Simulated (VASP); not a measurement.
Write the native input for VASP 6.6.1 that does the following.

* Task: single point
* Functional: PBE
* Dispersion: D4
* Potentials or basis: VASP PAW PBE potentials, release 64 (As)
* Cutoff: 400 eV
* k mesh: 12 × 12 × 1
* Occupations: gaussian, width 0.03 eV
* Spin: no spin polarisation
* Dipole correction: yes
* Further INCAR settings: ALGO = Normal; EDIFF = 1e-06; NBANDS = 12; NELMDL = -8

The structure of As lies in POSCAR:

```
As
1.0
    3.5655719387      0.0000000000      0.0000000000
   -1.7827859694      3.0878758780      0.0000000000
    0.0000000000      0.0000000000     26.6000000028
As
2
Direct
    0.3333333333      0.6666666667      0.2631778898
    0.6666666667      0.3333333333      0.3157694786
```

One way to write it, as run:

INCAR

```
SYSTEM = As
  PREC = Accurate
  ENCUT = 400
  EDIFF = 1E-6
  ISMEAR = 0
  SIGMA = 0.03
  LREAL = .False.
  LASPH = .True.
  NELM = 120
  ALGO = Normal
  ISIF = 2
  LWAVE = .False.
  LCHARG = .False.
  LDIPOL = .True.
  IDIPOL = 3
  DIPOL = 0.5 0.5 0.289
  GGA = PE
  IVDW = 13
  NBANDS = 12
  GGA_COMPAT = .False.
  NELMDL = -8
```

KPOINTS

```
Automatic mesh
0
Gamma
  12 12 1
  0 0 0
```

Potentials or basis: VASP PAW PBE potentials, release 64 (As).

Run with:

```console
$ cat potpaw_PBE.64/As/POTCAR > POTCAR
$ mpirun -np 1 vasp_std > vasp.out
```

Results of the run:

```yaml
Largest_force: 0.081 eV/Å
Band_gap_on_the_k_mesh: 1.54 eV (least direct gap 2.05 eV)
Dispersion_energy_per_atom: -0.248 eV
```

It took 78 s on 1 thread of Intel(R) Xeon(R) Processor (Emerald Rapids) (shared host), peak memory 0.3 GiB.
